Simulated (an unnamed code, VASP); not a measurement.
Two plane-wave programs on B

```
B
1.0
     1.71130    0.00000    0.00000
    -0.85565    1.48203    0.00000
     0.00000    0.00000    3.93464
B
1
Direct
  0.00000 0.00000 0.00000
```

Alike in both runs: functional PBE; k mesh 33 × 33 × 24; occupations gaussian, width 0.1 eV; no spin polarisation.

The unnamed code relaxed the structure, and its values are those at the end. VASP's run is a single point on that final structure, the one shown.

|  | VASP | unnamed code |
| --- | --- | --- |
| version | VASP 6.6.1 | unnamed code |
| potentials or method | VASP PAW PBE potentials, release 64 (B) | scalar-relativistic, plane waves, PAW |
| plane-wave cutoff (eV) | 520 | 420 |
| valence electrons in the cell | 3 | 3 |

VASP gave:

* gap on the k mesh at the Fermi level (eV): none
* pressure (GPa): -0.1

What did the unnamed code give for the same quantities?

gap on the k mesh at the Fermi level (eV): none; pressure (GPa): 0.0.

A gap of «none» marks a metal or a gap that the smearing closes.
